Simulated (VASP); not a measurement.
# Co (Fm-3m) in VASP: single point with r2SCAN

Aim: the single point of Co with r2SCAN.

Program: VASP 6.6.1. These are calculated values, not measurements. Logs are shortened: lines on timing, memory, paths and dates and some standing lists are left out, and cuts for length are marked.

**1. The cell of the first run**

The structure is cubic, space group Fm-3m (No. 225). Conventional cell: a = 3.569 Å, b = 3.569 Å, c = 3.569 Å, α = 90.00°, β = 90.00°, γ = 90.00°. Co (site symmetry m-3m) has 12 Co at 2.52 Å within 3.3 Å.

This isn't the form of Co at room conditions, which is hcp.

**2. Single point, r2SCAN, collinear spin, antiferromagnetic start**

The input, POSCAR:

```
Co
1.0
    0.0000000000     -1.7844000000     -1.7844000000
   -3.5688000000     -1.7844000000     -1.7844000000
    0.0000000000      1.7844000000     -1.7844000000
Co
2
Direct
    0.0000000000      0.0000000000      0.0000000000
    0.0000000000      0.5000000000      0.5000000000
```

The input, INCAR.step1:

```
PREC = Accurate ; ENCUT = 520
ISMEAR = -1 ; SIGMA = 0.1
LREAL = F ; LASPH = T
NELM = 150 ; ISPIN = 2
MAGMOM = 3 -3 ; LMAXMIX = 4
ISYM = 0 ; NBANDS = 20
GGA = PE ; ALGO = Normal
EDIFF = 1E-4 ; LWAVE = T
LCHARG = F
```

The input, INCAR.step2:

```
PREC = Accurate ; ENCUT = 520
EDIFF = 1E-6 ; ISMEAR = -1
SIGMA = 0.1 ; LREAL = F
LASPH = T ; NELM = 150
ALGO = Normal ; ISIF = 2
LWAVE = F ; LCHARG = T
ISPIN = 2 ; MAGMOM = 3 -3
LORBIT = 11 ; LMAXMIX = 4
METAGGA = R2SCAN ; LMIXTAU = T
LELF = T ; LVHAR = T
ISYM = 0 ; NBANDS = 20
ISTART = 1
```

The input, KPOINTS:

```
regular mesh
0
Gamma
  14 8 11
```

Potentials or basis: VASP PAW PBE potentials, release 64 (Co).

Started as:

```sh
$ cat potpaw_PBE.64/Co/POTCAR > POTCAR
$ cp INCAR.step1 INCAR
$ mpirun -np 1 vasp_std > vasp.out
$ cp INCAR.step2 INCAR
$ mpirun -np 1 vasp_std > vasp.out
```

OUTCAR:

```text
PREC = Accurate
   ENCUT = 520
   EDIFF = 1E-6
   ISMEAR = -1
   LREAL = F
   LASPH = T
   NELM = 150
   ISIF = 2
   ISPIN = 2
   LORBIT = 11
   METAGGA = R2SCAN
   ISYM = 0
   ISTART = 1

 ion  position               nearest neighbor table
   1  0.000  0.000  0.000-   2 2.52   2 2.52   2 2.52   2 2.52   2 2.52   2 2.52   2 2.52   2 2.52

   2  0.000  0.500  0.500-   1 2.52   1 2.52   1 2.52   1 2.52   1 2.52   1 2.52   1 2.52   1 2.52

IMPORTANT INFORMATION: All symmetrisations will be switched off!
NOSYMM: (Re-)initialisation of all symmetry stuff for point group C_1.

----------------------------------------------------------------------------------------

                                     Primitive cell

  volume of cell :      22.7267

  direct lattice vectors                    reciprocal lattice vectors
     0.000000000 -1.784400000 -1.784400000     0.280206232 -0.280206232 -0.280206232
    -3.568800000 -1.784400000 -1.784400000    -0.280206232  0.000000000  0.000000000
     0.000000000  1.784400000 -1.784400000     0.000000000  0.280206232 -0.280206232

  length of vectors
     2.523522681  4.370869497  2.523522681     0.485331430  0.280206232  0.396271453

  position of ions in fractional coordinates (direct lattice)
     0.000000000  0.000000000  0.000000000
     0.000000000  0.500000000  0.500000000

  ion indices of the primitive-cell ions
   primitive index   ion index
                 1           1
                 2           2

----------------------------------------------------------------------------------------

 KPOINTS: regular mesh

Automatic generation of k-mesh.
 Grid dimensions read from file:
 generate k-points for:   14    8   11

 Generating k-lattice:

  Cartesian coordinates                     Fractional coordinates (reciprocal lattice)
     0.020014731 -0.020014731 -0.020014731     0.071428571  0.000000000  0.000000000
    -0.035025779  0.000000000  0.000000000     0.000000000  0.125000000  0.000000000
     0.000000000  0.025473294 -0.025473294     0.000000000  0.000000000  0.090909091

  Length of vectors
     0.034666531  0.035025779  0.036024678

  Shift w.r.t. Gamma in fractional coordinates (k-lattice)
     0.000000000  0.000000000  0.000000000

 -----------------------------------------------------------------------------
|                                                                             |
|           W    W    AA    RRRRR   N    N  II  N    N   GGGG   !!!           |
|           W    W   A  A   R    R  NN   N  II  NN   N  G    G  !!!           |
|           W    W  A    A  R    R  N N  N  II  N N  N  G       !!!           |
|           W WW W  AAAAAA  RRRRR   N  N N  II  N  N N  G  GGG   !            |
|           WW  WW  A    A  R   R   N   NN  II  N   NN  G    G                |
|           W    W  A    A  R    R  N    N  II  N    N   GGGG   !!!           |
|                                                                             |
|     Your reciprocal lattice and k-lattice belong to different lattice       |
|     classes:                                                                |
|                                                                             |
|        The reciprocal lattice is simple tetragonal,                         |
|        whereas your k-lattice is simple monoclinic.                         |
|                                                                             |
|     Results are often still useful ...                                      |
|                                                                             |
 -----------------------------------------------------------------------------

 WARNING: IBZKPT: internal override: KBLOWUP is changed to .FALSE.
      ... skipping the blow-up phase ...

 Subroutine IBZKPT returns following result:
 ===========================================

 Found    618 irreducible k-points:

 Following reciprocal coordinates:
            Coordinates               Weight
  0.000000  0.000000  0.000000      1.000000
  0.071429  0.000000  0.000000      2.000000
  0.142857  0.000000  0.000000      2.000000
  0.214286  0.000000  0.000000      2.000000
  0.285714  0.000000  0.000000      2.000000
  0.357143  0.000000  0.000000      2.000000
[... 16 lines left out ...]
  0.000000  0.250000  0.000000      2.000000
  0.071429  0.250000  0.000000      2.000000
 [... further k-points ...]
   k-points           NKPTS =    618   k-points in BZ     NKDIM =    618   number of bands    NBANDS=     20
   number of dos      NEDOS =    301   number of ions     NIONS =      2
   total plane-waves  NPLWV =  14400
   dimension x,y,z NGX =    20 NGY =   36 NGZ =   20
   dimension x,y,z NGXF=    40 NGYF=   72 NGZF=   40
   ions per type =               2
   NGX,Y,Z   is equivalent  to a cutoff of  13.18, 13.69, 13.18 a.u.
   NGXF,Y,Z  is equivalent  to a cutoff of  26.35, 27.39, 26.35 a.u.
 SYSTEM =  unknown system
   PREC   = accura    normal or accurate (medium, high low for compatibility)
   ISTART =      1    job   : 0-new  1-cont  2-samecut
   ICHARG =      0    charge: 1-file 2-atom 10-const
   ISPIN  =      2    spin polarized calculation?
   LNONCOLLINEAR =      F non collinear calculations
   LSORBIT =      F    spin-orbit coupling
   LASPH  =      T    aspherical Exc in radial PAW
   ENCUT  =  520.0 eV  38.22 Ry    6.18 a.u.   4.69  8.13  4.69*2*pi/ulx,y,z
   NELM   =    150;   NELMIN=  2; NELMDL=  0     # of ELM steps
   EDIFF  = 0.1E-05   stopping-criterion for ELM
   LREAL  =      F    real-space projection
   EDIFFG = 0.1E-04   stopping-criterion for IOM
   NSW    =      0    number of steps for IOM
   IBRION =     -1    ionic relax: 0-MD 1-quasi-New 2-CG
   NFREE  =      0    steps in history (QN), initial steepest desc. (CG)
   ISIF   =      2    stress and relaxation
   ISYM   =      0    0-nonsym 1-usesym 2-fastsym
   POTIM  = 0.5000    time-step for ionic-motion
   TEBEG  =    0.0;   TEEND  =   0.0 temperature during run
   PSTRESS=    0.0 pullay stress
   NELECT =      18.0000    total number of electrons
   NUPDOWN=      -1.0000    fix difference up-down
   EMIN   =  10.00;   EMAX   =-10.00  energy-range for DOS
   EFERMI =   0.00;   METHOD = LEGACY
   ISMEAR =    -1;   SIGMA  =   0.10  broadening in eV -4-tet -1-fermi 0-gaus
   EFERMI_NEDOS =   21; number of points for ismear=-14 and -15
   IALGO  =     38    algorithm
   IMIX   =      4    mixing-type and parameters
     AMIX     =   0.40;   BMIX     =  1.00
     AMIX_MAG =   1.60;   BMIX_MAG =  1.00
  volume/ion in A,a.u.               =      11.36        76.68
  Fermi-wavevector in a.u.,A,eV,Ry     =   1.514677  2.862325 31.215130  2.294247
  Thomas-Fermi vector in A             =   2.624303
   LORBIT       =     11    0 simple, 1 ext, 2 COOP (PROOUT), +10 PAW based schemes
   METAGGA = R2SCAN    functional components
   LHFCALC =     F    Hartree Fock is set to
   AEXX    =    0.0000 exact exchange contribution
   IVDW    =     0    specifies the selected vdW correction
   LEPSILON=     F    determine dielectric tensor
   LRPA    =     F    only Hartree local field effects (RPA)
 spin polarized calculation
  energy-cutoff  :      520.00
  volume of cell :       22.73
 maximum number of plane-waves:       633
   NGX =  9   NGY = 17   NGZ =  9

 number of electron      18.0000004 magnetization      -0.0000590

 number of electron      18.0000004 magnetization       0.0000912

 Free energy of the ion-electron system (eV)
  ---------------------------------------------------
  ext. energy  EPLUGINS =         0.00000000
  ---------------------------------------------------
  free energy    TOTEN  =       -25.27608220 eV

  energy without entropy =      -25.11312122  energy(sigma->0) =      -25.19460171

 E-fermi :   9.2183     XC(G=0): -14.2916

 val. band max:        9.2160416758   @ k =  -0.0714   0.2500   0.2727
 cond. band min:       9.2185127477   @ k =   0.3571   0.5000   0.1818
 fundamental gap:      0.0024710719
 Fermi energy:         9.2183346450

 spin component 1

 k-point     1 :       0.0000    0.0000    0.0000
  band No.  band energies     occupation
      1       0.3829      1.00000
      2       4.8436      1.00000
      3       5.5406      1.00000
      4       7.5751      1.00000
      5       7.5764      1.00000
      6       7.5770      1.00000
[... 12 lines left out ...]
     19      37.6384      0.00000
     20      37.6389      0.00000

 k-point     2 :       0.0714    0.0000    0.0000
  band No.  band energies     occupation
      1       0.5871      1.00000
      2       4.9244      1.00000
      3       5.6112      1.00000
      4       7.5152      1.00000
      5       7.6237      1.00000
      6       7.6250      1.00000
[... 498 lines left out ...]
 k-point    24 :       0.0714    0.2500    0.0000
  band No.  band energies     occupation
      1       0.9388      1.00000
      2       4.9306      1.00000
      3       5.7273      1.00000
      4       7.3893      1.00000
      5       7.7140      1.00000
      6       7.7171      1.00000
[... 12 lines left out ...]
     19      34.7358      0.00000
     20      35.2916      0.00000

 [... further k-points ...]

 spin component 2

 k-point     1 :       0.0000    0.0000    0.0000
  band No.  band energies     occupation
      1       0.3829      1.00000
      2       4.8442      1.00000
      3       5.5401      1.00000
      4       7.5746      1.00000
      5       7.5758      1.00000
      6       7.5764      1.00000
[... 12 lines left out ...]
     19      37.6385      0.00000
     20      37.6391      0.00000

 k-point     2 :       0.0714    0.0000    0.0000
  band No.  band energies     occupation
      1       0.5871      1.00000
      2       4.9250      1.00000
      3       5.6107      1.00000
      4       7.5147      1.00000
      5       7.6232      1.00000
      6       7.6244      1.00000
[... 498 lines left out ...]
 k-point    24 :       0.0714    0.2500    0.0000
  band No.  band energies     occupation
      1       0.9388      1.00000
      2       4.9311      1.00000
      3       5.7268      1.00000
      4       7.3887      1.00000
      5       7.7134      1.00000
      6       7.7166      1.00000
[... 12 lines left out ...]
     19      34.7358      0.00000
     20      35.2917      0.00000

 [... further k-points ...]

------------------------ aborting loop because EDIFF is reached ----------------------------------------

  FORCE on cell =-STRESS in cart. coord.  units (eV):
  Direction    XX          YY          ZZ          XY          YZ          ZX
  --------------------------------------------------------------------------------------
  -------------------------------------------------------------------------------------
  Total       -3.8203479     -3.7885195     -3.7885195     -0.0002261     -0.0010109     -0.0002258
  in kB     -269.3251172   -267.0812972   -267.0812940     -0.0159379     -0.0712650     -0.0159149
  external PRESSURE =    -267.8292361 kB  Pullay stress =       0.0000000 kB

 VOLUME and BASIS-vectors are now :
 -----------------------------------------------------------------------------
  energy-cutoff  :      520.00
  volume of cell :       22.73
      direct lattice vectors                 reciprocal lattice vectors
     0.000000000 -1.784400000 -1.784400000     0.280206232 -0.280206232 -0.280206232
    -3.568800000 -1.784400000 -1.784400000    -0.280206232  0.000000000  0.000000000
     0.000000000  1.784400000 -1.784400000     0.000000000  0.280206232 -0.280206232

 POSITION                                       TOTAL-FORCE (eV/Angst)
 -----------------------------------------------------------------------------------
      0.00000      0.00000      0.00000        -0.000000      0.000000     -0.000000
     -1.78440      0.00000     -1.78440         0.000000     -0.000000      0.000000
 -----------------------------------------------------------------------------------
    total drift:                               -0.000000     -0.000000     -0.000000

  FREE ENERGIE OF THE ION-ELECTRON SYSTEM (eV)
  ---------------------------------------------------
  free  energy   TOTEN  =       -25.2760822012 eV

  energy  without entropy=      -25.1131212243  energy(sigma->0) =      -25.19460171

 total charge

# of ion       s       p       d       tot
------------------------------------------
    1        0.485   0.497   7.250   8.232
    2        0.485   0.497   7.250   8.232
--------------------------------------------------
tot          0.969   0.995  14.500  16.464

 magnetization (x)

# of ion       s       p       d       tot
------------------------------------------
    1        0.000   0.000  -0.001  -0.001
    2       -0.000   0.000   0.001   0.001
--------------------------------------------------
tot          0.000   0.000   0.000   0.000
```

It took 61 min on 1 thread of Oxide Virtual Turin-like, shared host; peak memory 0.44 GiB.

Results:

| Property | Result |
| --- | --- |
| Free energy | -25.2761 eV |
| Pressure | -26.8 GPa |
| Band gap on the k mesh | zero (filled and empty bands overlap) |
| Net moment | 0.00 μB per cell |
| Valence electrons inside the program's atomic spheres | Co 8.23 |

Levels at points of the mesh, in eV from the Fermi level:
Spin up:
| k point | band 5 | band 6 | band 7 | band 8 | band 9 | band 10 | band 11 | band 12 | band 13 | band 14 |
| --- | --- | --- | --- | --- | --- | --- | --- | --- | --- | --- |
| (0.00, 0.00, 0.00) | -1.64 | -1.64 | -0.57 | -0.57 | 0.21 | 0.56 | 0.57 | 2.78 | 10.15 | 15.56 |
| (0.50, 0.00, 0.00) | -1.77 | -1.77 | -0.06 | -0.06 | 0.31 | 0.31 | 0.31 | 0.31 | 6.75 | 6.75 |
| (0.00, 0.50, 0.00) | -1.27 | -1.27 | -0.71 | -0.71 | -0.71 | -0.71 | -0.19 | -0.18 | 20.13 | 20.13 |
| (0.50, 0.50, 0.00) | -2.21 | -2.21 | -1.06 | -1.06 | -0.47 | -0.47 | 1.85 | 1.85 | 12.28 | 12.28 |
Spin down:
| k point | band 7 | band 8 | band 9 | band 10 | band 11 | band 12 |
| --- | --- | --- | --- | --- | --- | --- |
| (0.00, 0.00, 0.00) | -0.57 | -0.57 | 0.21 | 0.56 | 0.56 | 2.78 |
| (0.50, 0.00, 0.00) | -0.06 | -0.06 | 0.31 | 0.31 | 0.31 | 0.31 |
| (0.00, 0.50, 0.00) | -0.71 | -0.71 | -0.71 | -0.71 | -0.19 | -0.18 |
| (0.50, 0.50, 0.00) | -1.06 | -1.06 | -0.47 | -0.47 | 1.85 | 1.85 |

Caveat: the cell stands under tension; the moments typed at the start vanished in this run; the PAW data sets were made with another functional, which shifts forces and pressure a little.
